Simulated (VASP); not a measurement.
# SiS2 (I-42d) in VASP: further runs

Runs on SiS2. Level: PBEsol. Tasks: single point.

All numbers are computed with VASP 6.6.1; they aren't measurements. Logs are shortened: lines on timing, memory, paths and dates and some standing lists are left out, and cuts for length are marked.

## (1) The cell of the first run

The structure is tetragonal, space group I-42d (No. 122). The conventional cell has a = 5.081 Å, b = 5.081 Å, c = 8.876 Å, α = 90.00°, β = 90.00°, γ = 90.00°. Si (site symmetry -4) has 4 S at 2.12 Å within 2.8 Å. S (site symmetry 2) has 2 Si at 2.12 Å within 2.8 Å.

## (2) Single point, PBEsol (19.10 Å³/atom)

INCAR

```
PREC = Accurate
ENCUT = 500
EDIFF = 1E-6
ISMEAR = 0
SIGMA = 0.02
LREAL = F
LASPH = T
NELM = 120
ALGO = Normal
ISIF = 2
LWAVE = F
LCHARG = F
GGA = PS
NBANDS = 25
GGA_COMPAT = F
```

KPOINTS

```
regular mesh
0
Gamma
  6 6 6
```

POSCAR

```
SiS2
1.0
   -2.5405069555      2.5405069555      4.4382054478
    2.5405069555     -2.5405069555      4.4382054478
    2.5405069555      2.5405069555     -4.4382054478
Si S
2 4
Direct
    0.0000000000      0.0000000000      0.0000000000
    0.7500000000      0.2500000000      0.5000000000
    0.3750000000      0.3790725769      0.5040725769
    0.6209274231      0.1250000000     -0.0040725769
    0.8750000000      0.8709274231      0.4959274231
    0.1290725769      0.6250000000      1.0040725769
```

Potentials or basis: VASP PAW PBE potentials, release 64 (Si, S).

Launch:

```console
cat potpaw_PBE.64/Si/POTCAR potpaw_PBE.64/S/POTCAR > POTCAR
mpirun -np 1 vasp_std > vasp.out
```

OUTCAR:

```text
PREC = Accurate
   ENCUT = 500
   EDIFF = 1E-6
   ISMEAR = 0
   LREAL = F
   LASPH = T
   NELM = 120
   ISIF = 2
   GGA = PS

 ion  position               nearest neighbor table
   1  0.000  0.000  0.000-   3 2.12   4 2.12   6 2.12   5 2.12
   2  0.750  0.250  0.500-   6 2.12   3 2.12   5 2.12   4 2.12
   3  0.375  0.379  0.504-   2 2.12   1 2.12
   4  0.621  0.125  0.996-   2 2.12   1 2.12
   5  0.875  0.871  0.496-   1 2.12   2 2.12
   6  0.129  0.625  0.004-   1 2.12   2 2.12

  LATTYP: Found a body centered tetragonal cell.
 ALAT       =     5.0810139110
 C/A-ratio  =     1.7469763026

  Lattice vectors:

 A1 = (  -2.5405069555,   2.5405069555,   4.4382054478)
 A2 = (   2.5405069555,  -2.5405069555,   4.4382054478)
 A3 = (   2.5405069555,   2.5405069555,  -4.4382054478)

Analysis of symmetry for initial positions (statically):
=====================================================================
 Subroutine PRICEL returns:
 Original cell was already a primitive cell.

 Routine SETGRP: Setting up the symmetry group for a
 body centered tetragonal supercell.

 Subroutine GETGRP returns: Found  8 space group operations
 (whereof  4 operations were pure point group operations)
 out of a pool of 16 trial point group operations.

The static configuration has the point symmetry S_4 .
 The point group associated with its full space group is D_2d.

Analysis of symmetry for dynamics (positions and initial velocities):
=====================================================================
 Subroutine PRICEL returns:
 Original cell was already a primitive cell.

 Routine SETGRP: Setting up the symmetry group for a
 body centered tetragonal supercell.

 Subroutine GETGRP returns: Found  8 space group operations
 (whereof  4 operations were pure point group operations)
 out of a pool of 16 trial point group operations.

The dynamic configuration has the point symmetry S_4 .
 The point group associated with its full space group is D_2d.

 Subroutine INISYM returns: Found  8 space group operations
 (whereof  4 operations are pure point group operations),
 and found     1 'primitive' translations

----------------------------------------------------------------------------------------

                                     Primitive cell

  volume of cell :     114.5798

[... 96 lines left out ...]
   EDIFF  = 0.1E-05   stopping-criterion for ELM
   LREAL  =      F    real-space projection
   EDIFFG = 0.1E-04   stopping-criterion for IOM
   NSW    =      0    number of steps for IOM
   IBRION =     -1    ionic relax: 0-MD 1-quasi-New 2-CG
   NFREE  =      0    steps in history (QN), initial steepest desc. (CG)
   ISIF   =      2    stress and relaxation
   ISYM   =      2    0-nonsym 1-usesym 2-fastsym
   POTIM  = 0.5000    time-step for ionic-motion
   TEBEG  =    0.0;   TEEND  =   0.0 temperature during run
   PSTRESS=    0.0 pullay stress
   NELECT =      32.0000    total number of electrons
   NUPDOWN=      -1.0000    fix difference up-down
   EMIN   =  10.00;   EMAX   =-10.00  energy-range for DOS
   EFERMI =   0.00;   METHOD = LEGACY
   ISMEAR =     0;   SIGMA  =   0.02  broadening in eV -4-tet -1-fermi 0-gaus
   EFERMI_NEDOS =   21; number of points for ismear=-14 and -15
   IALGO  =     38    algorithm
   IMIX   =      4    mixing-type and parameters
     AMIX     =   0.40;   BMIX     =  1.00
     AMIX_MAG =   1.60;   BMIX_MAG =  1.00
  volume/ion in A,a.u.               =      19.10       128.87
  Fermi-wavevector in a.u.,A,eV,Ry     =   1.070094  2.022185 15.580060  1.145102
  Thomas-Fermi vector in A             =   2.205794
   LORBIT       =      0    0 simple, 1 ext, 2 COOP (PROOUT), +10 PAW based schemes
   GGA     = PS    functional components
   LHFCALC =     F    Hartree Fock is set to
   AEXX    =    0.0000 exact exchange contribution
   IVDW    =     0    specifies the selected vdW correction
   LEPSILON=     F    determine dielectric tensor
   LRPA    =     F    only Hartree local field effects (RPA)
 non-spin polarized calculation
 Gauss-broadening in eV      SIGMA  =   0.02
  energy-cutoff  :      500.00
  volume of cell :      114.58
 maximum number of plane-waves:      2945
 NGX is ok and might be reduce to    42
   NGX = 21   NGY = 21   NGZ = 21

 number of electron      31.9999999 magnetization

 Free energy of the ion-electron system (eV)
  ---------------------------------------------------
  ext. energy  EPLUGINS =         0.00000000
  ---------------------------------------------------
  free energy    TOTEN  =       -32.77338859 eV

  energy without entropy =      -32.77338859  energy(sigma->0) =      -32.77338859

 E-fermi :   4.6389     XC(G=0):  -9.8297

 val. band max:        4.4900598851   @ k =  -0.3333   0.3333   0.3333
 cond. band min:       6.7013354981   @ k =   0.0000   0.0000   0.0000
 fundamental gap:      2.2112756130
 Fermi energy:         4.6388764095

 k-point     1 :       0.0000    0.0000    0.0000
  band No.  band energies     occupation
      1     -10.3439      2.00000
      2      -7.5515      2.00000
      3      -7.5515      2.00000
      4      -7.1139      2.00000
      5      -3.9594      2.00000
      6      -0.5941      2.00000
[... 661 lines left out ...]
     24      11.7192      0.00000
     25      12.1743      0.00000

 [... further k-points ...]

------------------------ aborting loop because EDIFF is reached ----------------------------------------

  FORCE on cell =-STRESS in cart. coord.  units (eV):
  Direction    XX          YY          ZZ          XY          YZ          ZX
  --------------------------------------------------------------------------------------
  -------------------------------------------------------------------------------------
  Total        2.9128846      2.9128846      2.9614776      0.0000000     -0.0000000      0.0000000
  in kB       40.7310574     40.7310574     41.4105377      0.0000000     -0.0000000      0.0000000
  external PRESSURE =      40.9575508 kB  Pullay stress =       0.0000000 kB

 VOLUME and BASIS-vectors are now :
 -----------------------------------------------------------------------------
  energy-cutoff  :      500.00
  volume of cell :      114.58
      direct lattice vectors                 reciprocal lattice vectors
    -2.540506956  2.540506956  4.438205448     0.000000000  0.196811112  0.112658147
     2.540506956 -2.540506956  4.438205448     0.196811112  0.000000000  0.112658147
     2.540506956  2.540506956 -4.438205448     0.196811112  0.196811112  0.000000000

 POSITION                                       TOTAL-FORCE (eV/Angst)
 -----------------------------------------------------------------------------------
      0.00000      0.00000      0.00000         0.000000      0.000000      0.000000
     -0.00000      2.54051      2.21910         0.000000      0.000000     -0.000000
      1.29095      1.27025      1.10955        -0.012588     -0.000000     -0.000000
      1.27025      3.79007     -1.10955         0.000000      0.012588      0.000000
      1.24956      1.27025      5.54776         0.012588      0.000000      0.000000
      1.27025     -1.24956      3.32865         0.000000     -0.012588     -0.000000
 -----------------------------------------------------------------------------------
    total drift:                                0.000000      0.000000     -0.000000

  FREE ENERGIE OF THE ION-ELECTRON SYSTEM (eV)
  ---------------------------------------------------
  free  energy   TOTEN  =       -32.7733885907 eV

  energy  without entropy=      -32.7733885907  energy(sigma->0) =      -32.77338859
```

It took 3.3 min on 1 thread of AMD EPYC 7R13, shared host; peak memory 0.24 GiB.

What came out:

- Free energy: -32.7734 eV
- Pressure: 4.1 GPa
- Largest force: 0.013 eV/Å
- Band gap on the k mesh: 2.21 eV

Forces in eV/Å, atoms in the order of the input:
```
Si   0.000  0.000  0.000
Si   0.000  0.000  0.000
S   -0.013  0.000  0.000
S    0.000  0.013  0.000
S    0.013  0.000  0.000
S    0.000 -0.013  0.000
```

Caveat: the cell stands under pressure; the PAW data sets were made with another functional, which shifts forces and pressure a little.

## (3) Single point, PBEsol (19.75 Å³/atom)

This run uses another cell than the first one, of 19.75 Å³/atom.

INCAR

```
SYSTEM = SiS2
  PREC = Accurate
  ENCUT = 500
  EDIFF = 1E-6
  ISMEAR = 0
  SIGMA = 0.02
  LREAL = .FALSE.
  LASPH = .TRUE.
  NELM = 120
  ALGO = Normal
  ISIF = 2
  LWAVE = .FALSE.
  LCHARG = .TRUE.
  GGA = PS
  LELF = .TRUE.
  LVHAR = .TRUE.
  NBANDS = 25
  GGA_COMPAT = .FALSE.
```

KPOINTS

```
regular mesh
0
G
  6 6 6
  0 0 0
```

POSCAR

```
SiS2
1.0
   -2.6026000751      2.6026000751      4.3731263259
    2.6026000751     -2.6026000751      4.3731263259
    2.6026000751      2.6026000751     -4.3731263259
Si S
2 4
Direct
    0.0000000000      0.0000000000      0.0000000000
    0.7500000000      0.2500000000      0.5000000000
    0.3750000000      0.3710921498      0.4960921498
    0.6289078502      0.1250000000      0.0039078502
    0.8750000000      0.8789078502      0.5039078502
    0.1210921498      0.6250000000      0.9960921498
```

Potentials or basis: VASP PAW PBE potentials, release 64 (Si, S).

Launch:

```console
cat potpaw_PBE.64/Si/POTCAR potpaw_PBE.64/S/POTCAR > POTCAR
mpirun -np 1 vasp_std > vasp.out
```

Wall time 3.5 min (1 thread of AMD EPYC 7R13, shared host); peak memory 0.24 GiB.

It converged, with:

| Quantity | Value |
| --- | --- |
| Free energy | -32.8590 eV |
| Pressure | 2.8 GPa |
| Largest force | 0.014 eV/Å |
| Band gap on the k mesh | 2.38 eV (least direct gap 2.42 eV) |

Forces in eV/Å, atoms in the order of the input:
```
Si   0.000  0.000  0.000
Si   0.000  0.000  0.000
S   -0.014  0.000  0.000
S    0.000  0.014  0.000
S    0.014  0.000  0.000
S    0.000 -0.014  0.000
```

Stress tensor (GPa, compression positive):
```
2.79 0.00 0.00
0.00 2.79 0.00
0.00 0.00 2.88
```

Levels at points of the mesh, in eV from the valence-band top:
```csv
k point,band 12,band 13,band 14,band 15,band 16,band 17,band 18,band 19,band 20,band 21
"(0.00, 0.00, 0.00)",-1.90,-1.90,-0.36,-0.36,-0.04,2.38,3.51,4.25,5.58,5.58
"(0.50, 0.00, 0.00)",-2.62,-1.27,-1.20,-0.50,-0.36,3.76,4.38,4.60,4.97,6.00
"(0.50, 0.50, 0.00)",-2.01,-0.94,-0.94,-0.13,-0.13,3.63,3.63,4.29,4.29,5.36
"(0.50, 0.50, 0.50)",-2.09,-1.92,-1.92,-0.45,-0.45,2.93,2.93,3.02,3.02,5.66
```

Caveat: the PAW data sets were made with another functional, which shifts forces and pressure a little.

## (4) Single point, PBEsol (20.40 Å³/atom)

This run uses another cell than the first one, of 20.40 Å³/atom.

INCAR

```
SYSTEM = SiS2
  ALGO = Normal
  EDIFF = 1E-6
  ENCUT = 500
  GGA = PS
  GGA_COMPAT = .False.
  ISIF = 2
  ISMEAR = 0
  LASPH = .True.
  LCHARG = .False.
  LREAL = .False.
  LWAVE = .False.
  NBANDS = 25
  NELM = 120
  PREC = Accurate
  SIGMA = 0.02
```

KPOINTS

```
k-points
0
Gamma
  6 6 6
  0 0 0
```

POSCAR

```
SiS2
1.0
   -2.6587290340      2.6587290340      4.3285775613
    2.6587290340     -2.6587290340      4.3285775613
    2.6587290340      2.6587290340     -4.3285775613
Si S
2 4
Direct
    0.0000000000      0.0000000000      0.0000000000
    0.7500000000      0.2500000000      0.5000000000
    0.3750000000      0.3635731398      0.4885731398
    0.6364268602      0.1250000000      0.0114268602
    0.8750000000      0.8864268602      0.5114268602
    0.1135731398      0.6250000000      0.9885731398
```

Launch:

```console
cat potpaw_PBE.64/Si/POTCAR potpaw_PBE.64/S/POTCAR > POTCAR
mpirun -np 1 vasp_std > vasp.out
```

Run time: 2.9 min. Hardware: 1 thread of AMD EPYC 7R13, shared host; peak memory 0.25 GiB.

Results (log left out):

```
Free energy            : -32.9158 eV
Pressure               : 1.7 GPa
Largest force          : 0.013 eV/Å
Band gap on the k mesh : 2.57 eV (least direct gap 2.63 eV)
```

Forces in eV/Å, atoms in the order of the input:
```
Si   0.000  0.000  0.000
Si   0.000  0.000  0.000
S   -0.013  0.000  0.000
S    0.000  0.013  0.000
S    0.013  0.000  0.000
S    0.000 -0.013  0.000
```

Stress tensor (GPa, compression positive):
```
1.68 0.00 0.00
0.00 1.68 0.00
0.00 0.00 1.78
```

Levels at points of the mesh, in eV from the valence-band top:
| k point | band 13 | band 14 | band 15 | band 16 | band 17 | band 18 | band 19 | band 20 |
| --- | --- | --- | --- | --- | --- | --- | --- | --- |
| (0.00, 0.00, 0.00) | -1.79 | -0.42 | -0.42 | -0.06 | 2.57 | 3.67 | 4.21 | 5.64 |
| (0.50, 0.00, 0.00) | -1.17 | -1.15 | -0.41 | -0.36 | 3.73 | 4.45 | 4.54 | 4.93 |
| (0.50, 0.50, 0.00) | -0.91 | -0.91 | -0.16 | -0.16 | 3.66 | 3.66 | 4.32 | 4.32 |
| (0.50, 0.50, 0.50) | -1.91 | -1.91 | -0.38 | -0.38 | 3.14 | 3.14 | 3.15 | 3.15 |

Caveat: the PAW data sets were made with another functional, which shifts forces and pressure a little.

[end of part 1 of 2]
